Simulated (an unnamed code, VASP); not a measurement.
**CuO: VASP beside the unnamed code**

INCAR

```
SYSTEM = CuO
PREC     = Accurate       ! precision mode
ENCUT    = 600            ! plane-wave cutoff, eV
EDIFF    = 1E-6           ! SCF threshold, eV
ISMEAR   = 0              ! smearing method
SIGMA    = 0.05           ! smearing width, eV
LREAL    = .False.        ! projectors in reciprocal space
LASPH    = .True.         ! aspherical terms in the spheres
NELM     = 200            ! most SCF steps
ALGO     = Normal         ! electronic algorithm
ISIF     = 2              ! what is computed and relaxed
LWAVE    = .False.        ! write WAVECAR
LCHARG   = .True.         ! write CHGCAR
ISPIN    = 2              ! spin polarisation
MAGMOM   = 0 0 0 0        ! initial moments
LORBIT   = 11             ! projections on sites
LMAXMIX  = 4              ! l up to which the mixer works
LDAU     = .True.         ! DFT+U
LDAUTYPE = 2            
LDAUL    = 2 -1           ! shell
LDAUU    = 5.8 0          ! U, eV
LDAUJ    = 0 0          
LDAUPRINT= 1            
GGA      = PS             ! functional
LELF     = .True.         ! ELF
LVHAR    = .True.       
NBANDS   = 29             ! bands
GGA_COMPAT= .False.
```

File KPOINTS:

```
Automatic mesh
0
Gamma
  8 8 5
  0 0 0
```

POSCAR

```
CuO
1.0
    2.3416500000     -1.7104000000      0.0000000000
    2.3416500000      1.7104000000      0.0000000000
   -0.8525100000      0.0000000000      5.0580600000
Cu O
2 2
Direct
    0.0000000000      0.5000000000      0.0000000000
    0.5000000000      0.0000000000      0.5000000000
    0.5821000000      0.4179000000      0.2500000000
    0.4179000000      0.5821000000      0.7500000000
```

Input for the unnamed code:

```yaml
crystal:
  lattice:
    - [2.34165, -1.7104, 0.0]
    - [2.34165, 1.7104, 0.0]
    - [-0.85251, 0.0, 5.05806]
  atoms:
    - { symbol: Cu, position: [0.0, 0.5, 0.0] }
    - { symbol: Cu, position: [0.5, 0.0, 0.5] }
    - { symbol: O, position: [0.5821, 0.4179, 0.25] }
    - { symbol: O, position: [0.4179, 0.5821, 0.75] }
hamiltonian:
  xc: pbesol
  pseudopotentials: { kind: paw }
  hubbard: { sites: [{ species: Cu, l: d, u_eff: 5.8 }] }
basis:
  ecutwfc: 420
kpoints:
  mp_grid: { grid: [8, 8, 5] }
scf:
  occupations: { method: gaussian, width: 0.05 }
  lower_state_search: "off"
output:
  forces: true
  stress: true
magnetization:
  spin_polarized: true
```

Alike in both runs: task single point; functional PBEsol; k mesh 8 × 8 × 5; occupations gaussian, width 0.05 eV; collinear spin; Hubbard terms Cu d U = 5.8 eV.

|  | VASP | unnamed code |
| --- | --- | --- |
| version | VASP 6.6.1 | unnamed code |
| potentials or method | VASP PAW PBE potentials, release 64 (Cu, O) | PAW, plane waves, scalar-relativistic |
| plane-wave cutoff (eV) | 600 | 420 |
| valence electrons in the cell | 34 | 50 |

The unnamed code gave:

| Item | Value |
| --- | --- |
| pressure (GPa) | 0.3 |
| traceless stress, the component that is largest in VASP (GPa) | 1.22 |
| rms of the force components (eV/Å) | 0.090 |

**Question.** What did VASP give for the same quantities?

**Answer.** Pressure (GPa): -6.8; traceless stress, the component that is largest in VASP (GPa): 2.48; rms of the force components (eV/Å): 0.118.

VASP's potentials were made for PBE, not for PBEsol. The programs project onto different local orbitals, so the same U acts differently, and such runs can settle in different states. Atom by atom the forces differ by 0.027 eV/Å (rms over components). VASP's potentials hold 34 valence electrons a cell and the unnamed code's 50, so a difference there can come from the potentials and not from the codes. The unnamed code's warnings: filled band counts differ across k points, no starting moments.
